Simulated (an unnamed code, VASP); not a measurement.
**One calculation of TaS2, two programs**

The input INCAR:

```
SYSTEM = TaS2
ALGO = Normal
DIPOL = 0.5 0.5 0.629
EDIFF = 1E-6
ENCUT = 400
GGA = PS
GGA_COMPAT = .FALSE.
IDIPOL = 3
ISIF = 2
ISMEAR = 0
LASPH = .TRUE.
LCHARG = .TRUE.
LDIPOL = .TRUE.
LELF = .TRUE.
LREAL = .FALSE.
LVACPOTAV = .TRUE.
LVHAR = .TRUE.
LWAVE = .FALSE.
NBANDS = 18
NELM = 120
NELMDL = -8
PREC = Accurate
SIGMA = 0.04
```

Contents of KPOINTS:

```
k-points
0
G
  12 12 1
  0 0 0
```

File POSCAR:

```
TaS2
1.0
    3.2836935685      0.0000000000      0.0000000000
   -1.6418467843      2.8437620485      0.0000000000
    0.0000000000      0.0000000000     25.0800000000
S Ta
2 1
Direct
    0.3333333333      0.6666666667      0.5667130898
    0.3333333333      0.6666666667      0.6913718634
    0.6666666667      0.3333333333      0.6290445320
```

Input for the unnamed code:

```yaml
crystal:
  lattice:
    - [3.2836935685, 0.0, 0.0]
    - [-1.6418467843, 2.8437620485, 0.0]
    - [0.0, 0.0, 25.08]
  atoms:
    - { symbol: S, position: [0.3333333333, 0.6666666667, 0.5667130898] }
    - { symbol: Ta, position: [0.6666666667, 0.3333333333, 0.629044532] }
    - { symbol: S, position: [0.3333333333, 0.6666666667, 0.6913718634] }
basis:
  ecutwfc: 420
kpoints:
  mp_grid: { grid: [12, 12, 1] }
hamiltonian:
  xc: pbesol
  pseudopotentials: { kind: paw, paw: { folder: soft_1 } }
scf:
  occupations: { method: gaussian, width: 0.04 }
  n_extra_bands: 7
  max_iter: 160
output:
  forces: true
  eigenvalues: true
  write_density: true
  write_potential: true
  elf: true
  volumetric_format: npy
efield:
  axis: 3
  dipole_correction: true
```

Alike in both runs: task single point; functional PBEsol; k mesh 12 × 12 × 1; occupations gaussian, width 0.04 eV; no spin polarisation.

```csv
,VASP,unnamed code
version,VASP 6.6.1,unnamed code
potentials or method,"VASP PAW PBE potentials, release 64 (S, Ta_pv), cutoff 400 eV","scalar-relativistic, plane waves, PAW"
valence electrons in the cell,23,25
```

```tsv
	VASP	unnamed code	unnamed code less VASP
gap on the k mesh at the Fermi level (eV)	none	none	-
rms of the force components (eV/Å)	0.000	0.011	+0.0110
```

VASP's potentials were made for PBE, not for PBEsol, and the unnamed code warns of the same on its side. A gap of «none» marks a metal or a gap that the smearing closes. VASP's potentials hold 23 valence electrons a cell and the unnamed code's 25, so a difference there can come from the potentials and not from the codes. The unnamed code's warnings: xc potential rough in thin density.

Neither program's run includes spin-orbit coupling.

Time and hardware:

|  | unnamed code | VASP |
| --- | --- | --- |
| wall time | 3.5 s | not given |
| run on | 2 threads | 1 core |
| processor | Intel Xeon Platinum 8559C (Emerald Rapids) | Intel Xeon 6975P-C (Granite Rapids) |
| launch command | `dft run input.yaml --threads 2 --pin off --max-ram 5120MiB --backend cpu --events-out ev --progress --plain --runs-dir out` | `mpirun -np 1 vasp_std > vasp.out` |

Each time is that of a single run on a shared host, so it is rough. A time includes anything else that the run computed. The unnamed code was a development build. These times show the scale of the cost.
